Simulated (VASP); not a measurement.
The system is ScIr3.

```xyz
4
Lattice="3.9277 0.0000 0.0000 0.0000 3.9277 0.0000 0.0000 0.0000 3.9277" Properties=species:S:1:pos:R:3 pbc="T T T"
Sc    0.0000    0.0000    0.0000
Ir    0.0000    1.9638    1.9638
Ir    1.9638    1.9638    0.0000
Ir    1.9638    0.0000    1.9638
```

| Item | Value |
| --- | --- |
| Program | VASP 6.6.1 |
| Task | relaxation of cell and atoms |
| Functional | LDA |
| Potentials or basis | VASP PAW LDA potentials, release 64 (Sc_sv, Ir) |
| Cutoff | 500 eV |
| k mesh | 10 × 10 × 10 |
| Occupations | fermi-dirac, width 0.1 eV |
| Spin | no spin polarisation |

At the start: pressure -9.8 GPa; volume 15.15 Å³/atom.

Problem. How do energy, volume and symmetry change on relaxing?

Solution. Over 7 steps the energy falls by 17.6 meV/atom and the volume is 14.59 Å³/atom (-3.7 %); space group Pm-3m (No. 221, to 0.1 Å) before and after.

The path:
```tsv
step	energy change (eV)	largest force (eV/Å)	pressure (GPa)	volume (Å³)
1	0.0000	0.0000	-9.80	60.59
2	0.5027	0.0000	36.40	52.82
3	-0.0702	0.0000	-0.42	58.46
4	-0.0703	0.0000	-0.06	58.38
5	-0.0703	0.0000	0.16	58.34
6	-0.0702	0.0000	-0.36	58.44
7	-0.0703	0.0000	0.00	58.37
```

Final structure:
```
Sc Ir
1.0
     3.87913    0.00000    0.00000
     0.00000    3.87913    0.00000
     0.00000    0.00000    3.87913
Sc Ir
1 3
Direct
  0.00000 0.00000 0.00000
  0.00000 0.50000 0.50000
  0.50000 0.50000 0.00000
  0.50000 0.00000 0.50000
```

The LDA cell relaxation behind this (4 atoms in its input) took 4.7 min of wall time on one MPI rank of Intel Xeon 6975P-C. Command: `mpirun -np 1 vasp_std > vasp.out`. The host was shared, so the time is rough.
